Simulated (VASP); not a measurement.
Sn2H3Br:

```
Sn H Br
1.0
     4.20000    0.00000    0.00000
    -2.10000    3.63731    0.00000
     0.00000    0.00000    7.07000
Sn H Br
2 3 1
Direct
  0.66667 0.33333 0.73000
  0.33333 0.66667 0.27000
  0.66667 0.33333 0.39000
  0.33333 0.66667 0.61000
  0.00000 0.00000 0.50000
  0.00000 0.00000 0.00000
```

```yaml
Program: VASP 6.6.1
Task: relaxation of cell and atoms
Functional: PBE
Potentials_or_basis: VASP PAW PBE potentials, release 64 (Sn_d, H, Br)
Cutoff: 500 eV
k_mesh: 3 × 3 × 2
Occupations: gaussian, width 0.15 eV
Spin: no spin polarisation
```

At the start: pressure -2.1 GPa; volume 18.00 Å³/atom.

How do energy, volume and symmetry change on relaxing?

Over 5 steps the energy falls by 182.4 meV/atom and the volume is 17.05 Å³/atom (-5.3 %); space group P-3m1 (No. 164, to 0.1 Å) before and after.

The path:
| step | energy change (eV) | largest force (eV/Å) | pressure (GPa) | volume (Å³) |
| --- | --- | --- | --- | --- |
| 1 | 0.0000 | 2.5751 | -2.14 | 108.01 |
| 2 | -0.6059 | 1.8601 | -1.21 | 104.29 |
| 3 | -1.0500 | 0.2525 | 2.03 | 98.52 |
| 4 | -1.0503 | 0.1645 | 2.31 | 98.23 |
| 5 | -1.0945 | 0.0388 | 0.36 | 102.29 |

Final structure:
```yaml
crystal:
  lattice:
    - [4.11218, 0.00000, 0.00000]
    - [-2.05609, 3.56125, 0.00000]
    - [0.00000, 0.00000, 6.98483]
  atoms:
    - { symbol: Sn, position: [0.66667, 0.33333, 0.67881] }
    - { symbol: Sn, position: [0.33333, 0.66667, 0.32119] }
    - { symbol: H, position: [0.66667, 0.33333, 0.38090] }
    - { symbol: H, position: [0.33333, 0.66667, 0.61910] }
    - { symbol: H, position: [0.00000, 0.00000, 0.50000] }
    - { symbol: Br, position: [0.00000, 0.00000, 0.00000] }
```

Caveat: the k points lie up to 0.59 Å⁻¹ apart in the final cell, too coarse for converged energies and pressures of a metal; the relaxation stopped at a loose force limit of 0.08 eV/Å, so its end isn't a converged minimum.

The PBE cell relaxation behind this (6 atoms in its input) took 86 s of wall time on one MPI rank of Intel Xeon 8481C. Launch command: `mpirun -np 1 vasp_std > vasp.out`. The host was shared with other jobs, which can slow a run.
